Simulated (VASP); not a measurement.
Set up this calculation in VASP 6.6.1, as the native input.

* Task: single point
* Functional: LDA
* Potentials or basis: VASP PAW LDA potentials, release 64 (B, N, H)
* Cutoff: 520 eV
* k mesh: 2 × 2 × 1
* Occupations: gaussian, width 0.02 eV
* Spin: no spin polarisation
* Dipole correction: no
* Further INCAR settings: LREAL = Auto; ALGO = Normal; EDIFF = 1e-06; NBANDS = 53

The structure of B9H2N9 lies in POSCAR:

```
B9H2N9
1.0
    7.5300000000      0.0000000000      0.0000000000
   -3.7650000000      6.5211710000      0.0000000000
    0.0000000000      0.0000000000     12.0000000000
B N H
9 9 2
Direct
    0.0138100550      0.0289993929      0.0518515833
    0.0133650221      0.3606272554      0.0783540000
    0.0070288626      0.6892760518      0.0746170000
    0.3415797421      0.0170622730      0.0610604167
    0.3345509586      0.3354963395      0.1059920833
    0.3483480271      0.6892766652      0.0746050000
    0.6812823423      0.0290188679      0.0518360833
    0.6670443640      0.3355089140      0.1059944167
    0.6979440399      0.7298285845      0.0899667500
    0.2312724354      0.1313095455      0.0603045000
    0.2404145612      0.4671884850      0.0905763333
    0.2306631858      0.7952304885      0.0661737500
    0.5661399037      0.1313363811      0.0602889167
    0.5101282367      0.3541682928      0.1756037500
    0.5697759053      0.8095634971      0.0580160000
    0.9039024967      0.1417104382      0.0584985000
    0.8928751722      0.4671803576      0.0905819167
    0.9058701217      0.8095455555      0.0580452500
    0.4384071422      0.2107032617      0.2135250833
    0.6372562494      0.6084283022      0.1624416667
```

One way to write it, as run:

INCAR

```
SYSTEM = B9H2N9
ALGO = Normal
EDIFF = 1E-6
ENCUT = 520
GGA = CA
ISIF = 2
ISMEAR = 0
LASPH = .TRUE.
LCHARG = .FALSE.
LREAL = Auto
LWAVE = .FALSE.
NBANDS = 53
NELM = 100
PREC = Accurate
SIGMA = 0.02
```

KPOINTS

```
k-points
0
G
  2 2 1
  0 0 0
```

Potentials or basis: VASP PAW LDA potentials, release 64 (B, N, H).

Launch:

```bash
$ cat potpaw_LDA.64/B/POTCAR potpaw_LDA.64/N/POTCAR potpaw_LDA.64/H/POTCAR > POTCAR
$ mpirun -np 1 vasp_std > vasp.out
```

Results of the run:

* Largest force: 0.089 eV/Å
* Band gap on the k mesh: 2.48 eV, direct

Caveat: the k points lie up to 0.48 Å⁻¹ apart.

Run time: 2.6 min on 1 thread of Intel(R) Xeon(R) Platinum 8559C (Emerald Rapids), on a shared host, peak memory 0.49 GiB.
